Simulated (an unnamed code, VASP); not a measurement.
# SrTe: VASP beside the unnamed code

File INCAR:

```
SYSTEM = SrTe
PREC = Accurate
ENCUT = 500
EDIFF = 1E-6
ISMEAR = 0
SIGMA = 0.01
LREAL = .FALSE.
LASPH = .TRUE.
NELM = 120
ALGO = Normal
ISIF = 2
LWAVE = .FALSE.
LCHARG = .FALSE.
NBANDS = 15
GGA_COMPAT = .FALSE.
```

File KPOINTS:

```
regular mesh
0
G
  6 6 6
  0 0 0
```

The input POSCAR:

```
SrTe
1.0
    0.0000000000      3.3527582020      3.3527582020
    3.3527582020      0.0000000000      3.3527582020
    3.3527582020      3.3527582020      0.0000000000
Sr Te
1 1
Direct
    0.0000000000      0.0000000000      0.0000000000
    0.5000000000      0.5000000000      0.5000000000
```

Input for the unnamed code:

```yaml
crystal:
  lattice:
    - [0.0, 3.352758202, 3.352758202]
    - [3.352758202, 0.0, 3.352758202]
    - [3.352758202, 3.352758202, 0.0]
  atoms:
    - { symbol: Sr, position: [0.0, 0.0, 0.0] }
    - { symbol: Te, position: [0.5, 0.5, 0.5] }
kpoints:
  mp_grid: { grid: [6, 6, 6] }
hamiltonian:
  xc: lda
scf:
  occupations: { method: fixed }
output:
  optics:
    e_range: [0, 10]
    de: 0.1
    sigma: 0.03
    scissors: 1.0
    scheme: gaussian
    bands: { spectra_wanted_up_to: 10 }
    kdotp_interpolation: "off"
  write_density: true
  write_potential: true
  elf: true
  volumetric_format: npy
```

Alike in both runs: task single point; functional LDA; k mesh 6 × 6 × 6; no spin polarisation.

```csv
,VASP,unnamed code
version,VASP 6.6.1,unnamed code
potentials or method,"VASP PAW LDA potentials, release 64 (Sr_sv, Te)","plane waves, PAW"
plane-wave cutoff (eV),500,420
occupations,"gaussian, width 0.01 eV",fixed
valence electrons in the cell,16,26
```

```tsv
	VASP	unnamed code	unnamed code less VASP
gap on the k mesh at the Fermi level (eV)	1.62	1.65	+0.033
```

LDA's correlation is that of Perdew and Zunger in VASP and of Perdew and Wang (1992) in the unnamed code. VASP's potentials hold 16 valence electrons a cell and the unnamed code's 26, so a difference there can come from the potentials and not from the codes.

Spin-orbit coupling is off throughout.

Cost of the runs:

|  | VASP | unnamed code |
| --- | --- | --- |
| wall time | not given | 2.6 s |
| run on | 1 core | 4 threads |
| processor | Intel Xeon 8259CL | Arm Neoverse V2 |
| launch command | `mpirun -np 1 vasp_std > vasp.out` | `dft run input.yaml --threads 4 --pin off --max-ram 3686MiB --backend cpu --events-out ev --progress --plain --runs-dir out` |

Each time is that of a single run on a host shared with other jobs, which can slow it. A time includes anything else that the run computed. The unnamed code was a development build.
